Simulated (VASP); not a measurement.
# MgS (Fm-3m) in VASP: further runs

Runs on MgS. Level: PBEsol. Tasks: single point.

Program: VASP 6.6.1. These are calculated values, not measurements. Logs are shortened: lines on timing, memory, paths and dates and some standing lists are left out, and cuts for length are marked.

### Step 1. The cell of the first run

The structure is cubic, space group Fm-3m (No. 225). The conventional cell has a = 5.201 Å, b = 5.201 Å, c = 5.201 Å, α = 90.00°, β = 90.00°, γ = 90.00°. Within 3.4 Å of Mg (site symmetry m-3m) lie 6 S at 2.60 Å. S (site symmetry m-3m) has 6 Mg at 2.60 Å within 3.4 Å.

### Step 2. Single point, PBEsol (17.59 Å³/atom)

Input file INCAR:

```
ALGO     = Normal         # electronic algorithm
EDIFF    = 1E-6           # SCF threshold, eV
ENCUT    = 600            # plane-wave cutoff, eV
GGA      = PS             # functional
GGA_COMPAT= F            
ISIF     = 2              # what is computed and relaxed
ISMEAR   = 0              # smearing method
LASPH    = T              # aspherical terms in the spheres
LCHARG   = F              # write CHGCAR
LREAL    = F              # projectors in reciprocal space
LWAVE    = F              # write WAVECAR
NBANDS   = 11             # bands
NELM     = 120            # most SCF steps
PREC     = Accurate       # precision mode
SIGMA    = 0.05           # smearing width, eV
```

Input file KPOINTS:

```
k-points
0
Gamma
  12 12 12
```

Input file POSCAR:

```
MgS
1.0
    0.0000000000      2.6006192315      2.6006192315
    2.6006192315      0.0000000000      2.6006192315
    2.6006192315      2.6006192315      0.0000000000
Mg S
1 1
Direct
    0.0000000000      0.0000000000      0.0000000000
    0.5000000000      0.5000000000      0.5000000000
```

Potentials or basis: VASP PAW PBE potentials, release 64 (Mg, S).

Started as:

```
> cat potpaw_PBE.64/Mg/POTCAR potpaw_PBE.64/S/POTCAR > POTCAR
> mpirun -np 1 vasp_std > vasp.out
```

OUTCAR:

```text
EDIFF = 1E-6
   ENCUT = 600
   GGA = PS
   ISIF = 2
   ISMEAR = 0
   LASPH = T
   LREAL = F
   NELM = 120
   PREC = Accurate

 ion  position               nearest neighbor table
   1  0.000  0.000  0.000-   2 2.60   2 2.60   2 2.60   2 2.60   2 2.60   2 2.60
   2  0.500  0.500  0.500-   1 2.60   1 2.60   1 2.60   1 2.60   1 2.60   1 2.60

  LATTYP: Found a face centered cubic cell.
 ALAT       =     5.2012384630

  Lattice vectors:

 A1 = (   0.0000000000,   2.6006192315,   2.6006192315)
 A2 = (   2.6006192315,   0.0000000000,   2.6006192315)
 A3 = (   2.6006192315,   2.6006192315,   0.0000000000)

Analysis of symmetry for initial positions (statically):
=====================================================================
 Subroutine PRICEL returns:
 Original cell was already a primitive cell.

 Routine SETGRP: Setting up the symmetry group for a
 face centered cubic supercell.

 Subroutine GETGRP returns: Found 48 space group operations
 (whereof 48 operations were pure point group operations)
 out of a pool of 48 trial point group operations.

The static configuration has the point symmetry O_h .

Analysis of symmetry for dynamics (positions and initial velocities):
=====================================================================
 Subroutine PRICEL returns:
 Original cell was already a primitive cell.

 Routine SETGRP: Setting up the symmetry group for a
 face centered cubic supercell.

 Subroutine GETGRP returns: Found 48 space group operations
 (whereof 48 operations were pure point group operations)
 out of a pool of 48 trial point group operations.

The dynamic configuration has the point symmetry O_h .

 Subroutine INISYM returns: Found 48 space group operations
 (whereof 48 operations are pure point group operations),
 and found     1 'primitive' translations

----------------------------------------------------------------------------------------

                                     Primitive cell

  volume of cell :      35.1771

  direct lattice vectors                    reciprocal lattice vectors
     0.000000000  2.600619232  2.600619232    -0.192261902  0.192261902  0.192261902
     2.600619232  0.000000000  2.600619232     0.192261902 -0.192261902  0.192261902
     2.600619232  2.600619232  0.000000000     0.192261902  0.192261902 -0.192261902

  length of vectors
     3.677830988  3.677830988  3.677830988     0.333007383  0.333007383  0.333007383

  position of ions in fractional coordinates (direct lattice)
     0.000000000  0.000000000  0.000000000
     0.500000000  0.500000000  0.500000000

  ion indices of the primitive-cell ions
   primitive index   ion index
                 1           1
                 2           2

----------------------------------------------------------------------------------------

 KPOINTS: k-points

Automatic generation of k-mesh.
 Grid dimensions read from file:
 generate k-points for:   12   12   12

 Generating k-lattice:

  Cartesian coordinates                     Fractional coordinates (reciprocal lattice)
    -0.016021825  0.016021825  0.016021825     0.083333333  0.000000000  0.000000000
     0.016021825 -0.016021825  0.016021825     0.000000000  0.083333333  0.000000000
     0.016021825  0.016021825 -0.016021825     0.000000000  0.000000000  0.083333333

  Length of vectors
     0.027750615  0.027750615  0.027750615

  Shift w.r.t. Gamma in fractional coordinates (k-lattice)
     0.000000000  0.000000000  0.000000000

 Subroutine IBZKPT returns following result:
 ===========================================

 Found     72 irreducible k-points:

 Following reciprocal coordinates:
            Coordinates               Weight
  0.000000  0.000000  0.000000      1.000000
  0.083333  0.000000  0.000000      8.000000
  0.166667  0.000000  0.000000      8.000000
  0.250000  0.000000  0.000000      8.000000
  0.333333  0.000000  0.000000      8.000000
  0.416667  0.000000  0.000000      8.000000
[... 16 lines left out ...]
  0.500000  0.166667  0.000000     24.000000
 -0.416667  0.166667  0.000000     24.000000
 [... further k-points ...]
   k-points           NKPTS =     72   k-points in BZ     NKDIM =     72   number of bands    NBANDS=     11
   number of dos      NEDOS =    301   number of ions     NIONS =      2
   total plane-waves  NPLWV =  27000
   dimension x,y,z NGX =    30 NGY =   30 NGZ =   30
   dimension x,y,z NGXF=    60 NGYF=   60 NGZF=   60
   ions per type =               1   1
   NGX,Y,Z   is equivalent  to a cutoff of  13.56, 13.56, 13.56 a.u.
   NGXF,Y,Z  is equivalent  to a cutoff of  27.12, 27.12, 27.12 a.u.
 SYSTEM =  unknown system
   PREC   = accura    normal or accurate (medium, high low for compatibility)
   ISTART =      0    job   : 0-new  1-cont  2-samecut
   ICHARG =      2    charge: 1-file 2-atom 10-const
   ISPIN  =      1    spin polarized calculation?
   LNONCOLLINEAR =      F non collinear calculations
   LSORBIT =      F    spin-orbit coupling
   LASPH  =      T    aspherical Exc in radial PAW
   ENCUT  =  600.0 eV  44.10 Ry    6.64 a.u.   7.35  7.35  7.35*2*pi/ulx,y,z
   NELM   =    120;   NELMIN=  2; NELMDL= -5     # of ELM steps
   EDIFF  = 0.1E-05   stopping-criterion for ELM
   LREAL  =      F    real-space projection
   EDIFFG = 0.1E-04   stopping-criterion for IOM
   NSW    =      0    number of steps for IOM
   IBRION =     -1    ionic relax: 0-MD 1-quasi-New 2-CG
   NFREE  =      0    steps in history (QN), initial steepest desc. (CG)
   ISIF   =      2    stress and relaxation
   ISYM   =      2    0-nonsym 1-usesym 2-fastsym
   POTIM  = 0.5000    time-step for ionic-motion
   TEBEG  =    0.0;   TEEND  =   0.0 temperature during run
   PSTRESS=    0.0 pullay stress
   NELECT =       8.0000    total number of electrons
   NUPDOWN=      -1.0000    fix difference up-down
   EMIN   =  10.00;   EMAX   =-10.00  energy-range for DOS
   EFERMI =   0.00;   METHOD = LEGACY
   ISMEAR =     0;   SIGMA  =   0.05  broadening in eV -4-tet -1-fermi 0-gaus
   EFERMI_NEDOS =   21; number of points for ismear=-14 and -15
   IALGO  =     38    algorithm
   IMIX   =      4    mixing-type and parameters
     AMIX     =   0.40;   BMIX     =  1.00
     AMIX_MAG =   1.60;   BMIX_MAG =  1.00
  volume/ion in A,a.u.               =      17.59       118.69
  Fermi-wavevector in a.u.,A,eV,Ry     =   0.999274  1.888355 13.586086  0.998549
  Thomas-Fermi vector in A             =   2.131554
   LORBIT       =      0    0 simple, 1 ext, 2 COOP (PROOUT), +10 PAW based schemes
   GGA     = PS    functional components
   LHFCALC =     F    Hartree Fock is set to
   AEXX    =    0.0000 exact exchange contribution
   IVDW    =     0    specifies the selected vdW correction
   LEPSILON=     F    determine dielectric tensor
   LRPA    =     F    only Hartree local field effects (RPA)
 non-spin polarized calculation
 Gauss-broadening in eV      SIGMA  =   0.05
  energy-cutoff  :      600.00
  volume of cell :       35.18
 maximum number of plane-waves:      1211
 NGX is ok and might be reduce to    30

 number of electron       7.9999999 magnetization

 Free energy of the ion-electron system (eV)
  ---------------------------------------------------
  ext. energy  EPLUGINS =         0.00000000
  ---------------------------------------------------
  free energy    TOTEN  =        -9.07432013 eV

  energy without entropy =       -9.07432013  energy(sigma->0) =       -9.07432013

 E-fermi :   3.9636     XC(G=0):  -9.8416

 val. band max:        3.6856783796   @ k =   0.0000   0.0000   0.0000
 cond. band min:       6.3923738853   @ k =   0.5000   0.5000   0.0000
 fundamental gap:      2.7066955057
 Fermi energy:         3.9636456848

 k-point     1 :       0.0000    0.0000    0.0000
  band No.  band energies     occupation
      1      -9.0042      2.00000
      2       3.6857      2.00000
      3       3.6857      2.00000
      4       3.6857      2.00000
      5       7.2881      0.00000
      6      11.5388      0.00000
      7      11.5388      0.00000
      8      11.5388      0.00000
      9      13.9980      0.00000
     10      13.9980      0.00000
     11      15.9848      0.00000

 k-point     2 :       0.0833    0.0000    0.0000
  band No.  band energies     occupation
      1      -8.9353      2.00000
      2       3.1435      2.00000
      3       3.6376      2.00000
      4       3.6376      2.00000
      5       7.7316      0.00000
      6      11.3282      0.00000
      7      11.6773      0.00000
      8      11.6773      0.00000
      9      13.6036      0.00000
     10      13.6036      0.00000
     11      16.3977      0.00000

 k-point     3 :       0.1667    0.0000    0.0000
  band No.  band energies     occupation
      1      -8.7369      2.00000
      2       2.0261      2.00000
      3       3.5133      2.00000
      4       3.5133      2.00000
      5       8.3896      0.00000
      6      11.2356      0.00000
      7      11.8115      0.00000
      8      11.8115      0.00000
      9      13.2710      0.00000
     10      13.2710      0.00000
     11      16.0018      0.00000

 k-point     4 :       0.2500    0.0000    0.0000
  band No.  band energies     occupation
      1      -8.4365      2.00000
      2       0.8334      2.00000
      3       3.3578      2.00000
      4       3.3578      2.00000
      5       8.5196      0.00000
      6      11.4260      0.00000
      7      11.4260      0.00000
      8      11.9043      0.00000
      9      13.9041      0.00000
     10      13.9041      0.00000
     11      15.4542      0.00000
[... 239 lines left out ...]
 k-point    22 :       0.4167    0.1667    0.0000
  band No.  band energies     occupation
      1      -7.8183      2.00000
      2      -0.3095      2.00000
      3       2.3397      2.00000
      4       2.7202      2.00000
      5       8.6966      0.00000
      6      10.1749      0.00000
      7      11.8630      0.00000
      8      11.9340      0.00000
      9      15.5447      0.00000
     10      17.3653      0.00000
     11      17.4097      0.00000

 k-point    23 :       0.5000    0.1667    0.0000
  band No.  band energies     occupation
      1      -7.5962      2.00000
      2      -0.8012      2.00000
      3       2.0628      2.00000
      4       2.7492      2.00000
      5       8.6791      0.00000
      6      10.0700      0.00000
      7      11.5126      0.00000
      8      13.0240      0.00000
      9      15.8829      0.00000
     10      17.7110      0.00000
     11      18.1114      0.00000

 k-point    24 :      -0.4167    0.1667    0.0000
  band No.  band energies     occupation
      1      -7.5620      2.00000
      2      -0.8679      2.00000
      3       1.8910      2.00000
      4       2.8677      2.00000
      5       8.8588      0.00000
      6      10.0548      0.00000
      7      11.2640      0.00000
      8      13.5993      0.00000
      9      16.2303      0.00000
     10      16.4748      0.00000
     11      17.4525      0.00000

 [... further k-points ...]
[... 5 lines left out ...]
  --------------------------------------------------------------------------------------
  -------------------------------------------------------------------------------------
  Total       -0.2291637     -0.2291637     -0.2291637      0.0000000      0.0000000     -0.0000000
  in kB      -10.4374898    -10.4374898    -10.4374898      0.0000000      0.0000000     -0.0000000
  external PRESSURE =     -10.4374898 kB  Pullay stress =       0.0000000 kB

 VOLUME and BASIS-vectors are now :
 -----------------------------------------------------------------------------
  energy-cutoff  :      600.00
  volume of cell :       35.18
      direct lattice vectors                 reciprocal lattice vectors
     0.000000000  2.600619232  2.600619232    -0.192261902  0.192261902  0.192261902
     2.600619232  0.000000000  2.600619232     0.192261902 -0.192261902  0.192261902
     2.600619232  2.600619232  0.000000000     0.192261902  0.192261902 -0.192261902

 POSITION                                       TOTAL-FORCE (eV/Angst)
 -----------------------------------------------------------------------------------
      0.00000      0.00000      0.00000        -0.000000     -0.000000     -0.000000
      2.60062      2.60062      2.60062         0.000000      0.000000      0.000000
 -----------------------------------------------------------------------------------
    total drift:                               -0.000000     -0.000000      0.000000

  FREE ENERGIE OF THE ION-ELECTRON SYSTEM (eV)
  ---------------------------------------------------
  free  energy   TOTEN  =        -9.0743201309 eV

  energy  without entropy=       -9.0743201309  energy(sigma->0) =       -9.07432013
```

It took 26 s on 1 thread of Intel Xeon (Emerald Rapids), shared host; peak memory 0.19 GiB.

What came out:

| Property | Result |
| --- | --- |
| Free energy | -9.0743 eV |
| Pressure | -1.0 GPa |
| Band gap on the k mesh | 2.71 eV (least direct gap 3.60 eV) |

Levels at points of the mesh, in eV from the valence-band top:
```
           k point  band 1  band 2  band 3  band 4  band 5  band 6  band 7  band 8
(0.00, 0.00, 0.00)  -12.69    0.00    0.00    0.00    3.60    7.85    7.85    7.85
(0.50, 0.00, 0.00)  -11.36   -4.90   -0.60   -0.60    4.40    6.83    6.83   10.08
(0.50, 0.50, 0.00)  -10.98   -4.27   -1.71   -1.71    2.71    4.24   11.88   12.82
```

Caveat: the PAW data sets were made with another functional, which shifts forces and pressure a little.

### Step 3. Single point, PBEsol

This run uses another cell than the first one, of 17.79 Å³/atom.

Input file INCAR:

```
PREC = Accurate ; ENCUT = 600
EDIFF = 1E-6 ; ISMEAR = 0
SIGMA = 0.05 ; LREAL = F
LASPH = T ; NELM = 120
ALGO = Normal ; ISIF = 2
LWAVE = F ; LCHARG = F
GGA = PS ; NBANDS = 11
GGA_COMPAT = F
```

Input file KPOINTS:

```
regular mesh
0
Gamma
  12 12 12
```

Input file POSCAR:

```
MgS
1.0
    0.0000000000      2.6102934190      2.6102934190
    2.6102934190      0.0000000000      2.6102934190
    2.6102934190      2.6102934190      0.0000000000
Mg S
1 1
Direct
    0.0000000000      0.0000000000      0.0000000000
    0.5000000000      0.5000000000      0.5000000000
```

Potentials or basis: VASP PAW PBE potentials, release 64 (Mg, S).

Started as:

```
> cat potpaw_PBE.64/Mg/POTCAR potpaw_PBE.64/S/POTCAR > POTCAR
> mpirun -np 1 vasp_std > vasp.out
```

Run time: 38 s. Hardware: 1 thread of Intel Xeon 8481C, shared host; peak memory 0.19 GiB.

The run converged. Its results:

| Quantity | Value |
| --- | --- |
| Free energy | -9.0708 eV |
| Pressure | -1.8 GPa |
| Band gap on the k mesh | 2.68 eV (least direct gap 3.52 eV) |

Levels at points of the mesh, in eV from the valence-band top:
```tsv
k point	band 1	band 2	band 3	band 4	band 5	band 6	band 7	band 8
(0.00, 0.00, 0.00)	-12.63	0.00	0.00	0.00	3.52	7.86	7.86	7.86
(0.50, 0.00, 0.00)	-11.33	-4.84	-0.59	-0.59	4.39	6.81	6.81	9.96
(0.50, 0.50, 0.00)	-10.96	-4.21	-1.69	-1.69	2.68	4.27	11.77	12.79
```

Caveat: the PAW data sets were made with another functional, which shifts forces and pressure a little.
